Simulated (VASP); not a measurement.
# Al3GaAs4 (Pmm2) in VASP: settings compared, part 2 of 2

VASP 6.6.1. Earlier steps stand in the parts before.

## (4) Single point, PBE

The input, INCAR:

```
  ALGO = Normal
  EDIFF = 1E-6
  ENCUT = 500
  GGA = PE
  GGA_COMPAT = F
  ISIF = 2
  ISMEAR = 0
  LASPH = T
  LCHARG = T
  LELF = T
  LREAL = F
  LVHAR = T
  LWAVE = F
  NBANDS = 31
  NELM = 120
  PREC = Accurate
  SIGMA = 0.01
```

The input, KPOINTS:

```
k-points
0
Gamma
  8 4 6
```

The input, POSCAR:

```
Al3GaAs4
1.0
    4.0549814129      0.0000000000      0.0000000000
    0.0000000000      8.1089102482      0.0000000000
    0.0000000000      0.0000000000      5.7302410192
Al Ga As
3 1 4
Direct
    0.0000000000      0.0000000000      0.0003281716
    0.5000000000      0.2497242540      0.5000107713
    0.5000000000      0.7502757460      0.5000107713
    0.0000000000      0.5000000000      0.9998663929
    0.0000000000      0.7507770123      0.7491215879
    0.5000000000      0.0000000000      0.2498653771
    0.0000000000      0.2492229877      0.7491215879
    0.5000000000      0.5000000000      0.2516763400
```

Potentials or basis: VASP PAW PBE potentials, release 64 (Al, Ga_d, As).

Run with:

```console
> cat potpaw_PBE.64/Al/POTCAR potpaw_PBE.64/Ga_d/POTCAR potpaw_PBE.64/As/POTCAR > POTCAR
> mpirun -np 1 vasp_std > vasp.out
```

OUTCAR:

```text
EDIFF = 1E-6
   ENCUT = 500
   GGA = PE
   ISIF = 2
   ISMEAR = 0
   LASPH = T
   LREAL = F
   NELM = 120
   PREC = Accurate

 ion  position               nearest neighbor table
   1  0.000  0.000  0.000-   6 2.48   6 2.48   7 2.48   5 2.48
   2  0.500  0.250  0.500-   8 2.48   7 2.48   7 2.48   6 2.48
   3  0.500  0.750  0.500-   8 2.48   5 2.48   5 2.48   6 2.48
   4  0.000  0.500  1.000-   8 2.49   8 2.49   5 2.49   7 2.49
   5  0.000  0.751  0.749-   3 2.48   3 2.48   1 2.48   4 2.49
   6  0.500  0.000  0.250-   2 2.48   3 2.48   1 2.48   1 2.48
   7  0.000  0.249  0.749-   2 2.48   2 2.48   1 2.48   4 2.49
   8  0.500  0.500  0.252-   2 2.48   3 2.48   4 2.49   4 2.49

  LATTYP: Found a simple orthorhombic cell.
 ALAT       =     4.0549814129
 B/A-ratio  =     1.4131361986
 C/A-ratio  =     1.9997404236

  Lattice vectors:

 A1 = (  -4.0549814129,   0.0000000000,   0.0000000000)
 A2 = (   0.0000000000,   0.0000000000,   5.7302410192)
 A3 = (   0.0000000000,   8.1089102482,   0.0000000000)

Analysis of symmetry for initial positions (statically):
=====================================================================
 Subroutine PRICEL returns:
 Original cell was already a primitive cell.

 Routine SETGRP: Setting up the symmetry group for a
 simple orthorhombic supercell.

 Subroutine GETGRP returns: Found  4 space group operations
 (whereof  4 operations were pure point group operations)
 out of a pool of  8 trial point group operations.

The static configuration has the point symmetry C_2v.

Analysis of symmetry for dynamics (positions and initial velocities):
=====================================================================
 Subroutine PRICEL returns:
 Original cell was already a primitive cell.

 Routine SETGRP: Setting up the symmetry group for a
 simple orthorhombic supercell.

 Subroutine GETGRP returns: Found  4 space group operations
 (whereof  4 operations were pure point group operations)
 out of a pool of  8 trial point group operations.

The dynamic configuration has the point symmetry C_2v.

 Subroutine INISYM returns: Found  4 space group operations
 (whereof  4 operations are pure point group operations),
 and found     1 'primitive' translations

----------------------------------------------------------------------------------------

                                     Primitive cell

  volume of cell :     188.4188

  direct lattice vectors                    reciprocal lattice vectors
     4.054981413  0.000000000  0.000000000     0.246610255  0.000000000  0.000000000
     0.000000000  8.108910248  0.000000000     0.000000000  0.123321133  0.000000000
     0.000000000  0.000000000  5.730241019     0.000000000  0.000000000  0.174512729

  length of vectors
     4.054981413  8.108910248  5.730241019     0.246610255  0.123321133  0.174512729

  position of ions in fractional coordinates (direct lattice)
     0.000000000  0.000000000  0.000328172
     0.500000000  0.249724254  0.500010771
     0.500000000  0.750275746  0.500010771
     0.000000000  0.500000000  0.999866393
     0.000000000  0.750777012  0.749121588
     0.500000000  0.000000000  0.249865377
     0.000000000  0.249222988  0.749121588
[... 45 lines left out ...]
  0.500000  0.000000  0.000000      1.000000
  0.000000  0.250000  0.000000      2.000000
[... 16 lines left out ...]
  0.250000  0.250000  0.166667      8.000000
  0.375000  0.250000  0.166667      8.000000
 [... further k-points ...]
   k-points           NKPTS =     60   k-points in BZ     NKDIM =     60   number of bands    NBANDS=     31
   number of dos      NEDOS =    301   number of ions     NIONS =      8
   total plane-waves  NPLWV =  75600
   dimension x,y,z NGX =    30 NGY =   60 NGZ =   42
   dimension x,y,z NGXF=    60 NGYF=  120 NGZF=   84
   ions per type =               3   1   4
   NGX,Y,Z   is equivalent  to a cutoff of  12.30, 12.30, 12.19 a.u.
   NGXF,Y,Z  is equivalent  to a cutoff of  24.60, 24.60, 24.37 a.u.
 SYSTEM =  unknown system
   PREC   = accura    normal or accurate (medium, high low for compatibility)
   ISTART =      0    job   : 0-new  1-cont  2-samecut
   ICHARG =      2    charge: 1-file 2-atom 10-const
   ISPIN  =      1    spin polarized calculation?
   LNONCOLLINEAR =      F non collinear calculations
   LSORBIT =      F    spin-orbit coupling
   LASPH  =      T    aspherical Exc in radial PAW
   ENCUT  =  500.0 eV  36.75 Ry    6.06 a.u.   7.39 14.78 10.45*2*pi/ulx,y,z
   NELM   =    120;   NELMIN=  2; NELMDL= -5     # of ELM steps
   EDIFF  = 0.1E-05   stopping-criterion for ELM
   LREAL  =      F    real-space projection
   EDIFFG = 0.1E-04   stopping-criterion for IOM
   NSW    =      0    number of steps for IOM
   IBRION =     -1    ionic relax: 0-MD 1-quasi-New 2-CG
   NFREE  =      0    steps in history (QN), initial steepest desc. (CG)
   ISIF   =      2    stress and relaxation
   ISYM   =      2    0-nonsym 1-usesym 2-fastsym
   POTIM  = 0.5000    time-step for ionic-motion
   TEBEG  =    0.0;   TEEND  =   0.0 temperature during run
   PSTRESS=    0.0 pullay stress
   NELECT =      42.0000    total number of electrons
   NUPDOWN=      -1.0000    fix difference up-down
   EMIN   =  10.00;   EMAX   =-10.00  energy-range for DOS
   EFERMI =   0.00;   METHOD = LEGACY
   ISMEAR =     0;   SIGMA  =   0.01  broadening in eV -4-tet -1-fermi 0-gaus
   EFERMI_NEDOS =   21; number of points for ismear=-14 and -15
   IALGO  =     38    algorithm
   IMIX   =      4    mixing-type and parameters
     AMIX     =   0.40;   BMIX     =  1.00
     AMIX_MAG =   1.60;   BMIX_MAG =  1.00
  volume/ion in A,a.u.               =      23.55       158.94
  Fermi-wavevector in a.u.,A,eV,Ry     =   0.992620  1.875780 13.405755  0.985295
  Thomas-Fermi vector in A             =   2.124445
   LORBIT       =      0    0 simple, 1 ext, 2 COOP (PROOUT), +10 PAW based schemes
   GGA     = PE    functional components
   LHFCALC =     F    Hartree Fock is set to
   AEXX    =    0.0000 exact exchange contribution
   IVDW    =     0    specifies the selected vdW correction
   LEPSILON=     F    determine dielectric tensor
   LRPA    =     F    only Hartree local field effects (RPA)
 non-spin polarized calculation
 Gauss-broadening in eV      SIGMA  =   0.01
  energy-cutoff  :      500.00
  volume of cell :      188.42
 maximum number of plane-waves:      4838
 NGX is ok and might be reduce to    30

 number of electron      42.0000027 magnetization

 Free energy of the ion-electron system (eV)
  ---------------------------------------------------
  ext. energy  EPLUGINS =         0.00000000
  ---------------------------------------------------
  free energy    TOTEN  =       -36.42275306 eV

  energy without entropy =      -36.42275306  energy(sigma->0) =      -36.42275306

 E-fermi :   3.6234     XC(G=0):  -9.0218

 val. band max:        3.5655148160   @ k =   0.0000   0.0000   0.0000
 cond. band min:       4.8681242486   @ k =   0.0000   0.0000   0.0000
 fundamental gap:      1.3026094326
 Fermi energy:         3.6234006829

 k-point     1 :       0.0000    0.0000    0.0000
  band No.  band energies     occupation
      1     -10.9144      2.00000
      2     -10.8935      2.00000
      3     -10.8669      2.00000
      4     -10.8270      2.00000
      5     -10.8187      2.00000
      6      -8.2921      2.00000
[... 805 lines left out ...]
     30       9.1601      0.00000
     31       9.4489      0.00000

 [... further k-points ...]

------------------------ aborting loop because EDIFF is reached ----------------------------------------

  FORCE on cell =-STRESS in cart. coord.  units (eV):
  Direction    XX          YY          ZZ          XY          YZ          ZX
  --------------------------------------------------------------------------------------
  -------------------------------------------------------------------------------------
  Total        0.1840548      0.1839594      0.1801475      0.0000000      0.0000000      0.0000000
  in kB        1.5650686      1.5642580      1.5318437      0.0000000      0.0000000      0.0000000
  external PRESSURE =       1.5537234 kB  Pullay stress =       0.0000000 kB

 VOLUME and BASIS-vectors are now :
 -----------------------------------------------------------------------------
  energy-cutoff  :      500.00
  volume of cell :      188.42
      direct lattice vectors                 reciprocal lattice vectors
     4.054981413  0.000000000  0.000000000     0.246610255  0.000000000  0.000000000
     0.000000000  8.108910248  0.000000000     0.000000000  0.123321133  0.000000000
     0.000000000  0.000000000  5.730241019     0.000000000  0.000000000  0.174512729

 POSITION                                       TOTAL-FORCE (eV/Angst)
 -----------------------------------------------------------------------------------
      0.00000      0.00000      0.00188        -0.000000      0.000000     -0.000826
      2.02749      2.02499      2.86518         0.000000      0.000800     -0.000027
      2.02749      6.08392      2.86518         0.000000     -0.000800     -0.000027
      0.00000      4.05446      5.72948        -0.000000      0.000000      0.000629
      0.00000      6.08798      4.29265        -0.000000      0.002641     -0.001358
      2.02749      0.00000      1.43179        -0.000000      0.000000      0.000200
      0.00000      2.02093      4.29265        -0.000000     -0.002641     -0.001358
      2.02749      4.05446      1.44217        -0.000000      0.000000      0.002767
 -----------------------------------------------------------------------------------
    total drift:                               -0.000000      0.000000      0.000115

  FREE ENERGIE OF THE ION-ELECTRON SYSTEM (eV)
  ---------------------------------------------------
  free  energy   TOTEN  =       -36.4227530600 eV

  energy  without entropy=      -36.4227530600  energy(sigma->0) =      -36.42275306
```

Wall time 4.3 min (1 thread of Oxide Virtual Turin-like, shared host); peak memory 0.43 GiB.

What came out:

```yaml
Free_energy: -36.4228 eV
Pressure: 0.2 GPa
Band_gap_on_the_k_mesh: 1.30 eV
```

Forces in eV/Å, atoms in the order of the input:
```
Al   0.000  0.000 -0.001
Al   0.000  0.001  0.000
Al   0.000 -0.001  0.000
Ga   0.000  0.000  0.001
As   0.000  0.003 -0.001
As   0.000  0.000  0.000
As   0.000 -0.003 -0.001
As   0.000  0.000  0.003
```

## (5) The runs side by side

| level | potentials or basis | cell | smearing | gap on the mesh (eV) | pressure (GPa) |
| --- | --- | --- | --- | --- | --- |
| PBE | VASP PAW PBE potentials, release 64 (Al, Ga_d, As) | a = 4.055, b = 8.110, c = 5.729 Å, 8 atoms | methfessel-paxton 0.02 eV | 1.30 | 0.2 |
| LDA | VASP PAW LDA potentials, release 64 (Al, Ga_d, As) | a = 4.055, b = 8.110, c = 5.729 Å, 8 atoms | gaussian 0.02 eV | 1.14 | -3.6 |
| PBE | VASP PAW PBE potentials, release 64 (Al, Ga_d, As) | a = 4.055, b = 8.109, c = 5.730 Å, 8 atoms | gaussian 0.01 eV | 1.30 | 0.2 |

Alike in all rows: task single point; no spin polarisation; k mesh 8 × 4 × 6; cutoff (eV) 500.

Caveats: the cell stands under tension (at least some runs).

Total energies depend on the potentials used, so only differences within one code and one set of settings carry meaning.
